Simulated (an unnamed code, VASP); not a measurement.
**Two plane-wave programs on SnSe**

```xyz
8
Lattice="11.9011 0.0000 0.0000 0.0000 4.2049 0.0000 0.0000 0.0000 4.7920" Properties=species:S:1:pos:R:3 pbc="T T T"
Sn    1.4734    1.0512    0.6209
Sn    4.4772    3.1537    3.0169
Sn    7.4239    1.0512    1.7751
Sn   10.4277    3.1537    4.1711
Se    4.1664    1.0512    0.0285
Se    1.7842    3.1537    2.4245
Se   10.1169    1.0512    2.3675
Se    7.7347    3.1537    4.7635
```

Alike in both runs: functional r2SCAN; k mesh 4 × 8 × 6; occupations fermi-dirac, width 0.02 eV; no spin polarisation.

The unnamed code relaxed the structure, and its values are those at the end. VASP's run is a single point on that final structure, the one shown.

|  | VASP | unnamed code |
| --- | --- | --- |
| version | VASP 6.6.1 | unnamed code |
| potentials or method | VASP PAW PBE potentials, release 64 (Sn_d, Se) | PAW plane waves |
| plane-wave cutoff (eV) | 520 | 500 |
| valence electrons in the cell | 80 | 120 |

|  | VASP | unnamed code | unnamed code less VASP |
| --- | --- | --- | --- |
| gap on the k mesh at the Fermi level (eV) | 1.28 | 1.28 | +0.003 |
| pressure (GPa) | -1.2 | -1.2 | -0.02 |
| rms of the force components (eV/Å) | 0.011 | 0.004 | -0.0076 |

VASP's potentials were made for PBE, not for r2SCAN. VASP's potentials hold 80 valence electrons a cell and the unnamed code's 120, so a difference there can come from the potentials and not from the codes. The unnamed code's warnings: stress scf threshold loose.

Time and hardware:

- unnamed code: 157 s of wall time on 2 threads of an AMD EPYC 9R45 (Zen 5), started by `dft run input.yaml --threads 2 --pin off --max-ram 5632MiB --backend cpu --events-out ev --progress --plain --runs-dir out`.

Each run was timed once on a host shared with other jobs, which can slow it. The unnamed code's time covers its whole relaxation, of 5 steps. The unnamed code was a development build. These times show the scale of the cost.
